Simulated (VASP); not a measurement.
# ZrB (Pmm2) in VASP: a series of runs, part 2 of 2

VASP 6.6.1.

### 5 Single point, PBE

INCAR

```
SYSTEM = ZrB
  ALGO = Normal
  EDIFF = 1E-6
  ENCUT = 500
  GGA = PE
  GGA_COMPAT = .FALSE.
  ISIF = 2
  ISMEAR = 0
  LASPH = .TRUE.
  LCHARG = .FALSE.
  LREAL = .FALSE.
  LWAVE = .FALSE.
  NBANDS = 14
  NELM = 120
  PREC = Accurate
  SIGMA = 0.017
```

KPOINTS

```
k-points
0
G
  8 8 9
  0 0 0
```

POSCAR

```
ZrB
1.0
    3.3062878900      0.0000000000      0.0000000000
    0.0000000000      3.3548418900      0.0000000000
    0.0000000000      0.0000000000      2.9433425900
Zr B
1 1
Direct
    0.0000000000      0.5000000000      0.1430201400
    0.5000000000      0.0000000000      0.7684669200
```

Potentials or basis: VASP PAW PBE potentials, release 64 (Zr_sv, B).

Started as:

```console
> cat potpaw_PBE.64/Zr_sv/POTCAR potpaw_PBE.64/B/POTCAR > POTCAR
> mpirun -np 1 vasp_std > vasp.out
```

OUTCAR:

```text
SYSTEM = ZrB
   EDIFF = 1E-6
   ENCUT = 500
   GGA = PE
   ISIF = 2
   ISMEAR = 0
   LASPH = .TRUE.
   LREAL = .FALSE.
   NELM = 120
   PREC = Accurate

 ion  position               nearest neighbor table
   1  0.000  0.500  0.143-   2 2.60   2 2.60   2 2.60   2 2.60   2 2.99   2 2.99   2 2.99   2 2.99

   2  0.500  0.000  0.768-   1 2.60   1 2.60   1 2.60   1 2.60   1 2.99   1 2.99   1 2.99   1 2.99

  LATTYP: Found a simple orthorhombic cell.
 ALAT       =     2.9433425900
 B/A-ratio  =     1.1233105861
 C/A-ratio  =     1.1398067970

  Lattice vectors:

 A1 = (   0.0000000000,   0.0000000000,   2.9433425900)
 A2 = (   3.3062878900,   0.0000000000,   0.0000000000)
 A3 = (   0.0000000000,   3.3548418900,   0.0000000000)

Analysis of symmetry for initial positions (statically):
=====================================================================
 Subroutine PRICEL returns:
 Original cell was already a primitive cell.

 Routine SETGRP: Setting up the symmetry group for a
 simple orthorhombic supercell.

 Subroutine GETGRP returns: Found  4 space group operations
 (whereof  4 operations were pure point group operations)
 out of a pool of  8 trial point group operations.

The static configuration has the point symmetry C_2v.

Analysis of symmetry for dynamics (positions and initial velocities):
=====================================================================
 Subroutine PRICEL returns:
 Original cell was already a primitive cell.

 Routine SETGRP: Setting up the symmetry group for a
 simple orthorhombic supercell.

 Subroutine GETGRP returns: Found  4 space group operations
 (whereof  4 operations were pure point group operations)
 out of a pool of  8 trial point group operations.

The dynamic configuration has the point symmetry C_2v.

 Subroutine INISYM returns: Found  4 space group operations
 (whereof  4 operations are pure point group operations),
 and found     1 'primitive' translations

----------------------------------------------------------------------------------------

                                     Primitive cell
[... 122 lines left out ...]
 non-spin polarized calculation
 Gauss-broadening in eV      SIGMA  =   0.02
  energy-cutoff  :      500.00
  volume of cell :       32.65
 maximum number of plane-waves:       848
   NGX = 13   NGY = 13   NGZ = 11

 number of electron      15.0000001 magnetization

 Free energy of the ion-electron system (eV)
  ---------------------------------------------------
  ext. energy  EPLUGINS =         0.00000000
  ---------------------------------------------------
  free energy    TOTEN  =       -14.72504348 eV

  energy without entropy =      -14.72465761  energy(sigma->0) =      -14.72485054

 E-fermi :   7.5514     XC(G=0): -11.0558

 val. band max:        7.5477919815   @ k =   0.1250   0.1250   0.1111
 cond. band min:       7.5542144795   @ k =   0.1250   0.1250   0.0000
 fundamental gap:      0.0064224980
 Fermi energy:         7.5514434936

 k-point     1 :       0.0000    0.0000    0.0000
  band No.  band energies     occupation
      1     -41.2766      2.00000
      2     -19.1492      2.00000
      3     -19.1351      2.00000
      4     -18.7265      2.00000
      5      -1.2898      2.00000
      6       5.8505      2.00000
      7       6.1905      2.00000
      8       8.9961      0.00000
      9       9.1938      0.00000
     10      10.7472      0.00000
     11      12.0801      0.00000
     12      12.1194      0.00000
     13      12.1949      0.00000
     14      15.4087      0.00000
[... 377 lines left out ...]
      1     -41.2201      2.00000
      2     -19.4685      2.00000
      3     -19.4432      2.00000
      4     -18.6732      2.00000
      5       0.7837      2.00000
      6       5.0697      2.00000
      7       5.8787      2.00000
      8       6.8518      2.00000
      9      10.3614      0.00000
     10      10.8181      0.00000
     11      12.0218      0.00000
     12      12.2555      0.00000
     13      14.3694      0.00000
     14      15.3013      0.00000

 [... further k-points ...]

------------------------ aborting loop because EDIFF is reached ----------------------------------------

  FORCE on cell =-STRESS in cart. coord.  units (eV):
  Direction    XX          YY          ZZ          XY          YZ          ZX
  --------------------------------------------------------------------------------------
  -------------------------------------------------------------------------------------
  Total       -3.2332807     -3.1032889     -3.5525979      0.0000000      0.0000000      0.0000000
  in kB     -158.6720578   -152.2927604   -174.3424315      0.0000000      0.0000000      0.0000000
  external PRESSURE =    -161.7690832 kB  Pullay stress =       0.0000000 kB

 VOLUME and BASIS-vectors are now :
 -----------------------------------------------------------------------------
  energy-cutoff  :      500.00
  volume of cell :       32.65
      direct lattice vectors                 reciprocal lattice vectors
     3.306287890  0.000000000  0.000000000     0.302454001  0.000000000  0.000000000
     0.000000000  3.354841890  0.000000000     0.000000000  0.298076641  0.000000000
     0.000000000  0.000000000  2.943342590     0.000000000  0.000000000  0.339749781

 POSITION                                       TOTAL-FORCE (eV/Angst)
 -----------------------------------------------------------------------------------
      0.00000      1.67742      0.42096         0.000000      0.000000      0.206670
      1.65314      0.00000      2.26186         0.000000      0.000000     -0.206670
 -----------------------------------------------------------------------------------
    total drift:                                0.000000      0.000000      0.000605

  FREE ENERGIE OF THE ION-ELECTRON SYSTEM (eV)
  ---------------------------------------------------
  free  energy   TOTEN  =       -14.7250434798 eV

  energy  without entropy=      -14.7246576055  energy(sigma->0) =      -14.72485054
```

stdout:

```text
POSCAR found type information on POSCAR ZrB
 POSCAR found :  2 types and       2 ions
 scaLAPACK will be used
 LDA part: xc-table for (Slater+PW92), standard interpolation
 POSCAR, INCAR and KPOINTS ok, starting setup
 FFT: planning ... GRIDC
 FFT: planning ... GRID_SOFT
 FFT: planning ... GRID
 WAVECAR not read
 entering main loop
```

It took 27 s on 1 thread of Intel Xeon (Emerald Rapids), shared host; peak memory 0.18 GiB.

Results:

```yaml
Free_energy: -14.7250 eV
Pressure: -16.2 GPa
Largest_force: 0.207 eV/Å
Band_gap_on_the_k_mesh: zero (an odd number of electrons rules out a gap without spin polarisation)
```

Forces on the atoms (eV/Å):
```
Zr   0.000  0.000  0.207
B    0.000  0.000 -0.207
```

Caveat: the cell stands under tension; an odd number of electrons without spin polarisation forces a metal; a magnetic or distorted state may lie lower.

### 6 Single point, PBE

INCAR

```
PREC     = Accurate       # precision mode
ENCUT    = 500            # plane-wave cutoff, eV
EDIFF    = 1E-6           # SCF threshold, eV
ISMEAR   = 0              # smearing method
SIGMA    = 0.019000000000000003 # smearing width, eV
LREAL    = F              # projectors in reciprocal space
LASPH    = T              # aspherical terms in the spheres
NELM     = 120            # most SCF steps
ALGO     = Normal         # electronic algorithm
ISIF     = 2              # what is computed and relaxed
LWAVE    = F              # write WAVECAR
LCHARG   = F              # write CHGCAR
GGA      = PE             # functional
NBANDS   = 14             # bands
GGA_COMPAT= F
```

KPOINTS

```
Automatic mesh
0
Gamma
  8 8 9
```

POSCAR is that of step 5.

Potentials or basis: VASP PAW PBE potentials, release 64 (Zr_sv, B).

Started as:

```console
> cat potpaw_PBE.64/Zr_sv/POTCAR potpaw_PBE.64/B/POTCAR > POTCAR
> mpirun -np 1 vasp_std > vasp.out
```

Wall time 28 s (1 thread of Intel Xeon 8481C, shared host); peak memory 0.18 GiB.

Results (log left out):

```
Free energy            : -14.7251 eV
Pressure               : -16.2 GPa
Largest force          : 0.207 eV/Å
Band gap on the k mesh : zero (an odd number of electrons rules out a gap without spin polarisation)
```

Forces in eV/Å, atoms in the order of the input:
```
Zr   0.000  0.000  0.207
B    0.000  0.000 -0.207
```

Stress tensor (GPa, compression positive):
```
-15.90   0.00   0.00
  0.00 -15.22   0.00
  0.00   0.00 -17.41
```

Levels at points of the mesh, in eV from the Fermi level:
```csv
k point,band 5,band 6,band 7,band 8,band 9,band 10,band 11,band 12
"(0.00, 0.00, 0.00)",-8.84,-1.70,-1.36,1.45,1.64,3.20,4.53,4.57
"(0.50, 0.00, 0.00)",-6.28,-4.64,-1.12,-0.86,1.81,4.53,4.59,5.68
"(0.00, 0.50, 0.00)",-6.37,-4.67,-0.91,-0.91,1.82,4.25,4.64,5.70
"(0.50, 0.50, 0.00)",-6.84,-1.75,-1.68,-1.12,3.16,3.23,3.95,4.83
```

Caveat: the cell stands under tension; an odd number of electrons without spin polarisation forces a metal; a magnetic or distorted state may lie lower.

### 7 Summary

```csv
smearing,gap on the mesh (eV),pressure (GPa),largest force (eV/Å)
gaussian 0.014 eV,none,-16.2,0.21
gaussian 0.02 eV,none,-16.2,0.21
gaussian 0.015 eV,none,-16.2,0.21
gaussian 0.017 eV,none,-16.2,0.21
gaussian 0.019 eV,none,-16.2,0.21
```

Alike in all rows: task single point; level PBE; potentials or basis VASP PAW PBE potentials, release 64 (Zr_sv, B); no spin polarisation; cell as given; k mesh 8 × 8 × 9; cutoff (eV) 500.

Caveats: the cell stands under tension; an odd number of electrons without spin polarisation forces a metal; a magnetic or distorted state may lie lower.

Total energies depend on the potentials used, so only differences within one code and one set of settings carry meaning.
